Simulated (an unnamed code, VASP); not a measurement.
**LiP3 in VASP and in the unnamed code**

```
Li P
1.0
     7.89470    0.00000    0.00000
    -3.94735    6.83701    0.00000
     0.00000    0.00000    5.22557
Li P
4 12
Direct
  0.00000 0.00000 0.25000
  0.33333 0.66667 0.25000
  0.00000 0.00000 0.75000
  0.66667 0.33333 0.75000
  0.17191 0.34382 0.96398
  0.65618 0.82809 0.96398
  0.17191 0.82809 0.96398
  0.34382 0.17191 0.03602
  0.82809 0.65618 0.03602
  0.82809 0.17191 0.03602
  0.34382 0.17191 0.46398
  0.82809 0.65618 0.46398
  0.82809 0.17191 0.46398
  0.17191 0.34382 0.53602
  0.65618 0.82809 0.53602
  0.17191 0.82809 0.53602
```

Alike in both runs: functional PBE; k mesh 6 × 6 × 8; occupations gaussian, width 0.1 eV; no spin polarisation.

The unnamed code relaxed the structure, and its values are those at the end. VASP's run is a single point on that final structure, the one shown.

|  | VASP | unnamed code |
| --- | --- | --- |
| version | VASP 6.6.1 | unnamed code |
| potentials or method | VASP PAW PBE potentials, release 64 (Li_sv, P) | scalar-relativistic, plane waves, PAW |
| plane-wave cutoff (eV) | 520 | 420 |
| valence electrons in the cell | 72 | 72 |

```csv
,VASP,unnamed code,unnamed code less VASP
gap on the k mesh at the Fermi level (eV),none,none,-
rms of the force components (eV/Å),0.020,0.000,-0.0201
```

A gap of «none» marks a metal or a gap that the smearing closes. The functional is the same, so the differences come from potentials, cutoffs and numerics.

Noted on VASP's run: the cutoff is under 1.25 times that of the potentials, so the pressure is a little rough.

Cost of the runs:

|  | VASP | unnamed code |
| --- | --- | --- |
| wall time | not given | 7.0 min |
| run on | 1 core | 1 thread |
| processor | virtual AMD Turin | Intel Xeon at 2.5 GHz (Skylake/Cascade Lake) |
| launch command | `mpirun -np 1 vasp_std > vasp.out` | `dft run input.yaml --threads 1 --pin off --max-ram 2560MiB --backend cpu --events-out ev --progress --plain --runs-dir out` |

Each time is that of a single run on a shared host, so it is rough. The unnamed code's time covers its whole relaxation, of 5 steps. The unnamed code was a development build.
